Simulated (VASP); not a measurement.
Wanted: the native input for a VASP 6.6.1 run.

```
Task                   : single point
Functional             : PBE
Potentials or basis    : VASP PAW PBE potentials, release 64 (Al, Ga_d)
Cutoff                 : 500 eV
k mesh                 : 4 × 4 × 3
Occupations            : gaussian, width 0.2 eV
Spin                   : no spin polarisation
Dipole correction      : no
Further INCAR settings : ALGO = Normal; EDIFF = 1e-06; NBANDS = 34
```

The structure of Al4Ga3 lies in POSCAR:

```
Al4Ga3
1.0
    4.9873936137      0.0000000000      0.0000000000
    0.0000000000      4.9873936137      0.0000000000
    0.0000000000      0.0000000000      6.5132099311
Al Ga
4 3
Direct
    0.3107200371      0.3107200371      0.3279638960
    0.6892799629      0.6892799629      0.3279638960
    0.6892799629      0.3107200371      0.6720361040
    0.3107200371      0.6892799629      0.6720361040
    0.0000000000      0.0000000000      0.0000000000
    0.0000000000      0.0000000000      0.5000000000
    0.5000000000      0.5000000000      0.0000000000
```

The cell was generated, and may not be a known phase.

The input as run:

INCAR

```
PREC = Accurate
ENCUT = 500
EDIFF = 1E-6
ISMEAR = 0
SIGMA = 0.2
LREAL = F
LASPH = T
NELM = 120
ALGO = Normal
ISIF = 2
LWAVE = F
LCHARG = F
GGA = PE
NBANDS = 34
GGA_COMPAT = F
```

KPOINTS

```
Automatic mesh
0
Gamma
  4 4 3
```

Potentials or basis: VASP PAW PBE potentials, release 64 (Al, Ga_d).

The run is started by

```console
$ cat potpaw_PBE.64/Al/POTCAR potpaw_PBE.64/Ga_d/POTCAR > POTCAR
$ mpirun -np 1 vasp_std > vasp.out
```

It gave:

* Pressure: -0.3 GPa
* Largest force: 0.025 eV/Å
* Band gap on the k mesh: zero (an odd number of electrons rules out a gap without spin polarisation)

Run time: 58 s on 1 thread of Intel Xeon 8481C (shared host), peak memory 0.26 GiB.
